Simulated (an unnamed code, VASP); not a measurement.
Two plane-wave programs on BP

Contents of POSCAR:

```
BP
1.0
    0.0000000000      2.3363651390      2.3363651390
    2.3363651390      0.0000000000      2.3363651390
    2.3363651390      2.3363651390      0.0000000000
B P
1 1
Direct
    0.0000000000      0.0000000000      0.0000000000
    0.2500000000      0.2500000000      0.2500000000
```

Contents of INCAR.step1:

```
SYSTEM = BP
PREC = Accurate ; ENCUT = 520
EDIFF = 1E-5 ; ISMEAR = 0
SIGMA = 0.01 ; LREAL = .False.
LASPH = .True. ; NELM = 60
ALGO = Normal ; ISIF = 2
LWAVE = .True. ; NBANDS = 11
GGA = PE
```

File INCAR.step2:

```
SYSTEM = BP
PREC = Accurate ; ENCUT = 520
EDIFF = 1E-6 ; ISMEAR = 0
SIGMA = 0.01 ; LREAL = .False.
LASPH = .True. ; NELM = 60
ALGO = Normal ; ISIF = 2
LWAVE = .False. ; LCHARG = .True.
GGA = PE ; LHFCALC = .True.
HFSCREEN = 0.2079 ; PRECFOCK = Normal
LELF = .True. ; LVHAR = .True.
NBANDS = 11 ; ISTART = 1
```

The input KPOINTS:

```
Automatic mesh
0
Gamma
  6 6 6
  0 0 0
```

Input for the unnamed code:

```yaml
crystal:
  lattice:
    - [0.0, 2.336365139, 2.336365139]
    - [2.336365139, 0.0, 2.336365139]
    - [2.336365139, 2.336365139, 0.0]
  atoms:
    - { symbol: B, position: [0.0, 0.0, 0.0] }
    - { symbol: P, position: [0.25, 0.25, 0.25] }
kpoints:
  mp_grid: { grid: [6, 6, 6] }
  band_path:
    path:
      - [0.0, 0.0, 0.0]
      - [-0.5, -0.5, 0.0]
      - [-0.375, -0.375, 0.25]
      - [-0.375, 0.0, 0.375]
      - [0.0, 0.0, 0.5]
      - [-0.5, -0.25, 0.25]
      - [0.0, 0.403646, 0.403646]
    npoints: 1
hamiltonian:
  xc: hse06
scf:
  occupations: { method: fixed }
  n_extra_bands: 4
output:
  forces: true
  stress: true
  eigenvalues: true
  write_density: true
  write_potential: true
  elf: true
  volumetric_format: npy
```

Change from the starting cell: hydrostatic strain +3.0%.

Alike in both runs: task single point; functional HSE06; k mesh 6 × 6 × 6; no spin polarisation.

|  | VASP | unnamed code |
| --- | --- | --- |
| version | VASP 6.6.1 | unnamed code |
| potentials or method | VASP PAW PBE potentials, release 64 (B, P) | plane waves, PAW |
| plane-wave cutoff (eV) | 520 | 420 |
| occupations | gaussian, width 0.01 eV | fixed |
| valence electrons in the cell | 8 | 8 |

```tsv
	VASP	unnamed code	unnamed code less VASP
gap on the k mesh at the Fermi level (eV)	2.20	2.21	+0.004
pressure (GPa)	-14.5	-14.0	+0.43
```

The unnamed code's warnings: stress exchange threshold loose, stress scf threshold loose.

Run times:

- unnamed code: 34 s of wall time on 1 NVIDIA H100 GPU, with 2 threads of an AMD EPYC 7R13 (Zen 3).

Each time is that of a single run on a host shared with other jobs, which can slow it. A run may also have computed things that aren't shown. The unnamed code was a development build. These times show the scale of the cost.
